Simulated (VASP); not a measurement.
# BeC2 (I4/mmm) in VASP: further runs, part 2 of 2

VASP 6.6.1. Earlier steps stand in the parts before.

### Step 3. Single point, LDA

This run uses another cell than the first one, of 8.16 Å³/atom.

INCAR

```
  PREC = Accurate
  ENCUT = 600
  EDIFF = 1E-6
  ISMEAR = 0
  SIGMA = 0.01
  LREAL = False
  LASPH = True
  NELM = 120
  ALGO = Normal
  ISIF = 2
  LWAVE = False
  LCHARG = False
  GGA = CA
  NBANDS = 12
  GGA_COMPAT = False
```

KPOINTS

```
regular mesh
0
Gamma
  12 12 12
```

POSCAR

```
BeC2
1.0
   -1.6237943168      1.6237943168      2.3214236899
    1.6237943168     -1.6237943168      2.3214236899
    1.6237943168      1.6237943168     -2.3214236899
Be C
1 2
Direct
    0.0000000000      0.0000000000      0.0000000000
    0.6340412362      0.6340412362      0.0000000000
    0.3659587638      0.3659587638      0.0000000000
```

Potentials or basis: VASP PAW LDA potentials, release 64 (Be, C).

Run with:

```bash
> cat potpaw_LDA.64/Be/POTCAR potpaw_LDA.64/C/POTCAR > POTCAR
> mpirun -np 1 vasp_std > vasp.out
```

OUTCAR:

```text
PREC = Accurate
   ENCUT = 600
   EDIFF = 1E-6
   ISMEAR = 0
   LREAL = False
   LASPH = True
   NELM = 120
   ISIF = 2
   GGA = CA

 ion  position               nearest neighbor table
   1  0.000  0.000  0.000-   2 1.70   3 1.70
   2  0.634  0.634  0.000-   3 1.24   1 1.70
   3  0.366  0.366  0.000-   2 1.24   1 1.70

  LATTYP: Found a body centered tetragonal cell.
 ALAT       =     3.2475886336
 C/A-ratio  =     1.4296291506

  Lattice vectors:

 A1 = (  -1.6237943168,   1.6237943168,   2.3214236899)
 A2 = (   1.6237943168,  -1.6237943168,   2.3214236899)
 A3 = (   1.6237943168,   1.6237943168,  -2.3214236899)

Analysis of symmetry for initial positions (statically):
=====================================================================
 Subroutine PRICEL returns:
 Original cell was already a primitive cell.

 Routine SETGRP: Setting up the symmetry group for a
 body centered tetragonal supercell.

 Subroutine GETGRP returns: Found 16 space group operations
 (whereof 16 operations were pure point group operations)
 out of a pool of 16 trial point group operations.

[... 180 lines left out ...]
      7       7.8408      0.00000
      8      13.3370      0.00000
      9      13.3370      0.00000
     10      15.5535      0.00000
     11      15.5855      0.00000
     12      17.7950      0.00000
[... 331 lines left out ...]
 k-point    24 :      -0.4167    0.1667    0.0000
  band No.  band energies     occupation
      1      -9.6087      2.00000
      2      -2.6693      2.00000
      3      -0.1500      2.00000
      4       2.1936      2.00000
      5       3.1839      2.00000
      6       8.0045      0.00000
      7       9.7663      0.00000
      8      12.1498      0.00000
      9      13.9348      0.00000
     10      15.3076      0.00000
     11      20.1815      0.00000
     12      22.7766      0.00000

 [... further k-points ...]

------------------------ aborting loop because EDIFF is reached ----------------------------------------

  FORCE on cell =-STRESS in cart. coord.  units (eV):
  Direction    XX          YY          ZZ          XY          YZ          ZX
  --------------------------------------------------------------------------------------
  -------------------------------------------------------------------------------------
  Total        1.8532506      1.8532506      1.8357352      0.0000000      0.0000000      0.0000000
  in kB      121.2741635    121.2741635    120.1279822      0.0000000      0.0000000      0.0000000
  external PRESSURE =     120.8921031 kB  Pullay stress =       0.0000000 kB

 VOLUME and BASIS-vectors are now :
 -----------------------------------------------------------------------------
  energy-cutoff  :      600.00
  volume of cell :       24.48
      direct lattice vectors                 reciprocal lattice vectors
    -1.623794317  1.623794317  2.321423690     0.000000000  0.307920772  0.215385068
     1.623794317 -1.623794317  2.321423690     0.307920772  0.000000000  0.215385068
     1.623794317  1.623794317 -2.321423690     0.307920772  0.307920772  0.000000000

 POSITION                                       TOTAL-FORCE (eV/Angst)
 -----------------------------------------------------------------------------------
      0.00000      0.00000      0.00000        -0.000000     -0.000000      0.000000
      0.00000      0.00000      2.94376         0.000000      0.000000      0.122980
      0.00000      0.00000      1.69909        -0.000000     -0.000000     -0.122980
 -----------------------------------------------------------------------------------
    total drift:                               -0.000000      0.000000     -0.000000

  FREE ENERGIE OF THE ION-ELECTRON SYSTEM (eV)
  ---------------------------------------------------
  free  energy   TOTEN  =       -21.5225933364 eV

  energy  without entropy=      -21.5225933364  energy(sigma->0) =      -21.52259334
```

Wall time 59 s (1 thread of Intel Xeon 8481C, shared host); peak memory 0.18 GiB.

Results:

- Free energy: -21.5226 eV
- Pressure: 12.1 GPa
- Largest force: 0.123 eV/Å
- Band gap on the k mesh: 0.25 eV (least direct gap 2.48 eV)

Forces in eV/Å, atoms in the order of the input:
```
Be   0.000  0.000  0.000
C    0.000  0.000  0.123
C    0.000  0.000 -0.123
```

Stress tensor (GPa, compression positive):
```
12.13  0.00  0.00
 0.00 12.13  0.00
 0.00  0.00 12.01
```

Caveat: the cell stands under pressure.

### Step 4. Single point, LDA

This run uses another cell than the first one, of 9.01 Å³/atom.

INCAR

```
SYSTEM = BeC2
PREC = Accurate ; ENCUT = 600
EDIFF = 1E-6 ; ISMEAR = 0
SIGMA = 0.01 ; LREAL = .False.
LASPH = .True. ; NELM = 120
ALGO = Normal ; ISIF = 2
LWAVE = .False. ; LCHARG = .False.
GGA = CA ; NBANDS = 12
GGA_COMPAT = .False.
```

KPOINTS

```
Automatic mesh
0
Gamma
  12 12 12
  0 0 0
```

POSCAR

```
BeC2
1.0
   -1.7058970675      1.7058970675      2.3227912192
    1.7058970675     -1.7058970675      2.3227912192
    1.7058970675      1.7058970675     -2.3227912192
Be C
1 2
Direct
    0.0000000000      0.0000000000      0.0000000000
    0.6340126200      0.6340126200      0.0000000000
    0.3659873800      0.3659873800      0.0000000000
```

Run with:

```bash
> cat potpaw_LDA.64/Be/POTCAR potpaw_LDA.64/C/POTCAR > POTCAR
> mpirun -np 1 vasp_std > vasp.out
```

Run time: 48 s. Hardware: 1 thread of Intel Xeon 8481C, shared host; peak memory 0.18 GiB.

It converged, with:

| Quantity | Value |
| --- | --- |
| Free energy | -21.6488 eV |
| Pressure | 4.0 GPa |
| Largest force | 0.121 eV/Å |
| Band gap on the k mesh | 1.25 eV (least direct gap 2.60 eV) |

Forces on the atoms (eV/Å):
```
Be   0.000  0.000  0.000
C    0.000  0.000  0.121
C    0.000  0.000 -0.121
```

Levels at points of the mesh, in eV from the valence-band top:
```
           k point  band 2  band 3  band 4  band 5  band 6  band 7  band 8  band 9
(0.00, 0.00, 0.00)   -4.75   -2.97   -0.26   -0.26    3.63    3.63    8.21    8.21
(0.50, 0.00, 0.00)   -7.49   -3.87   -1.60   -0.91    3.15    3.48    9.18    9.42
(0.50, 0.50, 0.00)   -6.19   -5.39   -3.67   -1.35    1.25    7.67    9.22   10.07
(0.50, 0.50, 0.50)   -8.17   -3.78   -3.78   -1.97    6.48    6.84    8.67    8.67
```

Caveat: the cell stands under pressure.

### Step 5. Summary

```tsv
task	cell	gap on the mesh (eV)	pressure (GPa)	largest force (eV/Å)
relaxation of cell and atoms	relaxed from a = 3.419 Å, angles 117.4, 117.4, 94.5°, 3 atoms	1.97	0.0	-
single point	a = 3.265 Å, angles 120.4, 120.4, 89.4°, 3 atoms	0.25	12.1	0.12
single point	a = 3.349 Å, angles 118.8, 118.8, 92.2°, 3 atoms	1.25	4.0	0.12
```

Alike in all rows: level LDA; potentials or basis VASP PAW LDA potentials, release 64 (Be, C); no spin polarisation; k mesh 12 × 12 × 12; cutoff (eV) 600; smearing gaussian 0.01 eV.

Caveats: the cell stands under pressure (at least some runs).

Total energies depend on the potentials used, so only differences within one code and one set of settings carry meaning.
